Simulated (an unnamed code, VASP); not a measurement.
GaBiSe4: VASP beside the unnamed code

File INCAR:

```
  PREC = Accurate
  ENCUT = 520
  EDIFF = 1E-6
  ISMEAR = 0
  SIGMA = 0.1
  LREAL = False
  LASPH = True
  NELM = 60
  ALGO = Normal
  ISIF = 2
  LWAVE = False
  LCHARG = False
  GGA = PE
  NBANDS = 35
```

File KPOINTS:

```
Automatic mesh
0
Gamma
  4 4 4
```

File POSCAR:

```
GaBiSe4
1.0
    5.2255195700      0.0000000000      0.0000000000
    0.0000000000      5.2255195700      0.0000000000
    0.0000000000      0.0000000000      5.8757311800
Ga Bi Se
1 1 4
Direct
    0.0000000000      0.0000000000      0.0000000000
    0.5000000000      0.5000000000      0.5000000000
    0.0000000000      0.5000000000      0.5000000000
    0.5000000000      0.0000000000      0.5000000000
    0.0000000000      0.0000000000      0.5000000000
    0.5000000000      0.5000000000      0.0000000000
```

Input for the unnamed code:

```yaml
crystal:
  lattice:
    - [5.22551957, 0.0, 0.0]
    - [0.0, 5.22551957, 0.0]
    - [0.0, 0.0, 5.87573118]
  atoms:
    - { symbol: Ga, position: [0.0, 0.0, 0.0] }
    - { symbol: Bi, position: [0.5, 0.5, 0.5] }
    - { symbol: Se, position: [0.0, 0.5, 0.5] }
    - { symbol: Se, position: [0.5, 0.0, 0.5] }
    - { symbol: Se, position: [0.0, 0.0, 0.5] }
    - { symbol: Se, position: [0.5, 0.5, 0.0] }
basis:
  ecutwfc: 420
kpoints:
  mp_grid: { grid: [4, 4, 4] }
hamiltonian:
  xc: pbe
scf:
  occupations: { method: gaussian, width: 0.1 }
  lower_state_search: "off"
output:
  forces: true
  stress: true
  eigenvalues: true
```

Alike in both runs: task single point; functional PBE; k mesh 4 × 4 × 4; occupations gaussian, width 0.1 eV; no spin polarisation.

```csv
,VASP,unnamed code
version,VASP 6.6.1,unnamed code
potentials or method,"VASP PAW PBE potentials, release 64 (Ga_d, Bi_d, Se)","scalar-relativistic, plane waves, PAW"
plane-wave cutoff (eV),520,420
valence electrons in the cell,52,92
```

VASP gave:

```
gap on the k mesh at the Fermi level (eV)                     : none
pressure (GPa)                                                : 8.4
traceless stress, the component that is largest in VASP (GPa) : -7.54
```

Which values does the unnamed code return?

gap on the k mesh at the Fermi level (eV): none; pressure (GPa): 8.3; traceless stress, the component that is largest in VASP (GPa): -7.53.

A gap of «none» marks a metal or a gap that the smearing closes. The functional is the same, so the differences come from potentials, cutoffs and numerics. VASP's potentials hold 52 valence electrons a cell and the unnamed code's 92, so a difference there can come from the potentials and not from the codes.

Neither program's run includes spin-orbit coupling.

Run times:

- unnamed code: 16 s of wall time on 1 thread of an AMD EPYC (Zen 3), started by `dft run input.yaml --threads 1 --pin off --max-ram 2560MiB --backend cpu --events-out ev --progress --plain --runs-dir out`.

Each run was timed once on a shared host, so it is rough. A run may also have computed things that aren't shown. The unnamed code was a development build.
